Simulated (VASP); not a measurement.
SnSe2, 3 atoms in the cell. Symmetry: P-3m1, No. 164, trigonal system. Conventional cell: a = 3.811 Å, b = 3.811 Å, c = 6.136 Å, α = 90.00°, β = 90.00°, γ = 120.00°. Within 3.5 Å of Sn (site symmetry -3m) lie 6 Se at 2.68 Å. Within 3.5 Å of Se (site symmetry 3m) lie 3 Sn at 2.68 Å. 

| Item | Value |
| --- | --- |
| Program | VASP 6.6.1 |
| Task | single point |
| Functional | PBE0 |
| Potentials or basis | VASP PAW PBE potentials, release 64 (Sn_d, Se) |
| Cutoff | 400 eV |
| k mesh | 3 × 3 × 2 |
| Occupations | gaussian, width 0.01 eV |
| Spin | no spin polarisation |
| Dipole correction | no |
| Grid for exact exchange (PRECFOCK) | Normal |
| Further INCAR settings | ALGO = Normal; EDIFF = 1e-06; NBANDS = 20 |
| Share of exact exchange | 0.25 |

Potentials or basis: VASP PAW PBE potentials, release 64 (Sn_d, Se).

The run is started by

```bash
$ cat potpaw_PBE.64/Sn_d/POTCAR potpaw_PBE.64/Se/POTCAR > POTCAR
$ cp INCAR.step1 INCAR
$ mpirun -np 1 vasp_std > vasp.out
$ cp INCAR.step2 INCAR
$ mpirun -np 1 vasp_std > vasp.out
```

Hardware: 1 thread of Intel Xeon 8481C, on a shared host.

How long does it take, and how much memory?

It took 3 min on 1 thread of Intel Xeon 8481C (shared host), peak memory 0.18 GiB. Counts: k points 6.
